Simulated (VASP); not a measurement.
Wanted: the native input for a VASP 6.6.1 run.

```yaml
Task: single point
Functional: PBE
Potentials_or_basis: VASP PAW PBE potentials, release 64 (Te)
Cutoff: 520 eV
k_mesh: 14 × 14 × 8
Occupations: fermi-dirac, width 0.1 eV
Spin: no spin polarisation
Dipole_correction: no
k_mesh_for_the_DOS: 21 × 21 × 12
Occupations_for_the_DOS: tetrahedron
Further_INCAR_settings: ALGO = Normal; EDIFF = 1e-06
```

Te:

```
Te
1.0
     2.86060    0.00000    0.00000
    -1.43030    2.47735    0.00000
     0.00000    0.00000    4.44143
Te
2
Direct
  0.33333 0.66667 0.25000
  0.66667 0.33333 0.75000
```

This isn't the form of Te at room conditions, which is trigonal, of chains.

These files were run (other wordings do the same):

POSCAR

```
Te
1.0
    2.8605965652      0.0000000000      0.0000000000
   -1.4302982826      2.4773492955      0.0000000000
    0.0000000000      0.0000000000      4.4414253919
Te
2
Direct
    0.3333333333      0.6666666667      0.2500000000
    0.6666666667      0.3333333333      0.7500000000
```

INCAR.step1

```
PREC     = Accurate       # precision mode
ENCUT    = 520            # plane-wave cutoff, eV
EDIFF    = 1E-6           # SCF threshold, eV
ISMEAR   = -1             # smearing method
SIGMA    = 0.1            # smearing width, eV
LREAL    = F              # projectors in reciprocal space
LASPH    = T              # aspherical terms in the spheres
NELM     = 80             # most SCF steps
ALGO     = Normal         # electronic algorithm
ISIF     = 2              # what is computed and relaxed
LWAVE    = F              # write WAVECAR
LCHARG   = T              # write CHGCAR
GGA      = PE             # functional
NBANDS   = 13             # bands
```

KPOINTS.step1

```
Automatic mesh
0
Gamma
  14 14 8
```

INCAR.step2

```
PREC     = Accurate       # precision mode
ENCUT    = 520            # plane-wave cutoff, eV
EDIFF    = 1E-6           # SCF threshold, eV
ISMEAR   = -5             # smearing method
SIGMA    = 0.1            # smearing width, eV
LREAL    = F              # projectors in reciprocal space
LASPH    = T              # aspherical terms in the spheres
NELM     = 80             # most SCF steps
ALGO     = Normal         # electronic algorithm
ISIF     = 2              # what is computed and relaxed
LWAVE    = F              # write WAVECAR
LCHARG   = F              # write CHGCAR
GGA      = PE             # functional
LORBIT   = 10             # projections on sites
NEDOS    = 2001           # points of the DOS
ICHARG   = 11             # starting density
```

KPOINTS.step2

```
Automatic mesh
0
Gamma
  21 21 12
```

Potentials or basis: VASP PAW PBE potentials, release 64 (Te).

Run with:

```sh
$ cat potpaw_PBE.64/Te/POTCAR > POTCAR
$ cp INCAR.step1 INCAR
$ cp KPOINTS.step1 KPOINTS
$ mpirun -np 1 vasp_std > vasp.out
$ cp INCAR.step2 INCAR
$ cp KPOINTS.step2 KPOINTS
$ mpirun -np 1 vasp_std > vasp.out
```

Results of the run:

- Valence electrons inside the program's atomic spheres: Te 3.74

Wall time 34 s on 1 thread of Intel Xeon 8481C, on a shared host, peak memory 0.22 GiB.
